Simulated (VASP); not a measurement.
**SnO2: single point with PBE**

Crystal: SnO2.

```
CELL_PARAMETERS angstrom
4.76049 0.00000 0.00000
0.00000 4.76049 0.00000
0.00000 0.00000 3.20016
ATOMIC_POSITIONS crystal
Sn 0.00000 0.00000 0.00000
Sn 0.50000 0.50000 0.50000
O 0.30588 0.30588 0.00000
O 0.19412 0.80588 0.50000
O 0.69412 0.69412 0.00000
O 0.80588 0.19412 0.50000
```

```
Program                : VASP 6.6.1
Task                   : single point
Functional             : PBE
Potentials or basis    : VASP PAW PBE potentials, release 64 (Sn_d, O)
Cutoff                 : 520 eV
k mesh                 : 6 × 6 × 8
Occupations            : fermi-dirac, width 0.02 eV
Spin                   : non-collinear spin, zero start, spin-orbit coupling
Starting moments       : [[0.0, 0.0, 0.0], [0.0, 0.0, 0.0], [0.0, 0.0, 0.0], [0.0, 0.0, 0.0], [0.0, 0.0, 0.0], [0.0, 0.0, 0.0]] μB
Dipole correction      : no
Further INCAR settings : ALGO = Normal; EDIFF = 1e-07; NBANDS = 68
```

```yaml
Pressure: 8.4 GPa
Largest_force: 0.046 eV/Å
Net_moment: 0.00 μB per cell
Valence_electrons_inside_the_program's_atomic_spheres: Sn 12.33; O 5.07
```

Forces in eV/Å, atoms in the order of the input:
```
Sn   0.000  0.000  0.000
Sn   0.000  0.000  0.000
O   -0.032 -0.032  0.000
O    0.032 -0.032  0.000
O    0.032  0.032  0.000
O   -0.032  0.032  0.000
```

Stress tensor (GPa, compression positive):
```
7.71 0.00 0.00
0.00 7.71 0.00
0.00 0.00 9.68
```

Moments on the atoms (μB; x, y, z):
```
Sn  0.00 0.00 0.00
Sn  0.00 0.00 0.00
O   0.00 0.00 0.00
O   0.00 0.00 0.00
O   0.00 0.00 0.00
O   0.00 0.00 0.00
```

Run time: 9.5 min on 1 thread of Oxide Virtual Turin-like Processor (shared host), peak memory 0.48 GiB.

Caveat: the cell stands under pressure.
